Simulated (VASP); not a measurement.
Input of a VASP 6.6.1 run:

File INCAR:

```
ALGO = Normal
EDIFF = 1E-6
ENCUT = 600
GGA = PE
GGA_COMPAT = False
ISIF = 2
ISMEAR = 0
LASPH = True
LCHARG = False
LREAL = False
LWAVE = False
NBANDS = 20
NELM = 120
PREC = Accurate
SIGMA = 0.1
```

The input KPOINTS:

```
k-points
0
Gamma
  4 4 4
```

POSCAR

```
Mg7Se
1.0
    0.0000000000      4.4739238397      4.4739238397
    4.4739238397      0.0000000000      4.4739238397
    4.4739238397      4.4739238397      0.0000000000
Mg Se
7 1
Direct
    0.0000000000      0.0000000000      0.5000000000
    0.5000000000      0.0000000000      0.5000000000
    0.0000000000      0.5000000000      0.5000000000
    0.5000000000      0.5000000000      0.0000000000
    0.0000000000      0.5000000000      0.0000000000
    0.5000000000      0.0000000000      0.0000000000
    0.5000000000      0.5000000000      0.5000000000
    0.0000000000      0.0000000000      0.0000000000
```

Potentials or basis: VASP PAW PBE potentials, release 64 (Mg, Se).

Launch:

```sh
$ cat potpaw_PBE.64/Mg/POTCAR potpaw_PBE.64/Se/POTCAR > POTCAR
$ mpirun -np 1 vasp_std > vasp.out
```

Q: Estimate the band gap on the k mesh.

A: Zero (bands 10 and 11 overlap by 1.37 eV).

Q: What does it give for the pressure?

A: -0.2 GPa.

Run time: the PBE single point behind this (8 atoms in its input) took 58 s of wall time on one MPI rank of Intel Xeon 8481C. The host was shared with other jobs.
